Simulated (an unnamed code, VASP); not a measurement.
One calculation of Nb, two programs

Contents of INCAR:

```
SYSTEM = Nb
PREC = Accurate
ENCUT = 500
EDIFF = 1E-7
ISMEAR = 0
SIGMA = 0.1
LREAL = .FALSE.
LASPH = .TRUE.
NELM = 120
ALGO = Normal
ISIF = 3
LWAVE = .FALSE.
LCHARG = .FALSE.
GGA = PS
IBRION = 2
NSW = 90
EDIFFG = -0.04
GGA_COMPAT = .FALSE.
NELMIN = 4
```

The input KPOINTS:

```
Automatic mesh
0
G
  6 6 6
  0 0 0
```

File POSCAR:

```
Nb
1.0
    0.0000000000      2.7527353420      2.7527353420
    2.7527353420      0.0000000000      2.7527353420
    2.7527353420      2.7527353420      0.0000000000
Nb
2
Direct
    0.5000000000      0.5000000000      0.5000000000
    0.7500000000      0.7500000000      0.7500000000
```

Input for the unnamed code:

```yaml
crystal:
  lattice:
    - [0.0, 2.752735342, 2.752735342]
    - [2.752735342, 0.0, 2.752735342]
    - [2.752735342, 2.752735342, 0.0]
  atoms:
    - { symbol: Nb, position: [0.5, 0.5, 0.5] }
    - { symbol: Nb, position: [0.75, 0.75, 0.75] }
basis:
  ecutwfc: 420
kpoints:
  mp_grid: { grid: [6, 6, 6] }
hamiltonian:
  xc: pbesol
scf:
  occupations: { method: gaussian, width: 0.1 }
  lower_state_search: "off"
output:
  forces: true
  stress: true
  eigenvalues: true
relax:
  adjacent_minimum: "off"
  f_tol: 0.04
  max_steps: 70
  cell: { stress_tol: 0.4 }
```

Alike in both runs: task relaxation of cell and atoms; functional PBEsol; k mesh 6 × 6 × 6; occupations gaussian, width 0.1 eV; no spin polarisation.

|  | VASP | unnamed code |
| --- | --- | --- |
| version | VASP 6.6.1 | unnamed code |
| potentials or method | VASP PAW PBE potentials, release 64 (Nb_sv), cutoff 500 eV | scalar-relativistic, plane waves, PAW |
| valence electrons in the cell | 26 | 26 |

The unnamed code gave:

| Quantity | Value |
| --- | --- |
| gap on the k mesh at the Fermi level, each at its own relaxed structure (eV) | none |
| relaxed volume (Å³/atom) | 24.49 |
| relaxed cell length with the largest relative difference (Å) | 4.107 |

Problem. Estimate VASP's values.

Solution. gap on the k mesh at the Fermi level, each at its own relaxed structure (eV): none; relaxed volume (Å³/atom): 24.51; relaxed cell length with the largest relative difference (Å): 4.108.

VASP's potentials were made for PBE, not for PBEsol. A gap of «none» marks a metal or a gap that the smearing closes.

Noted on VASP's run: the volume moved by over 15 %.
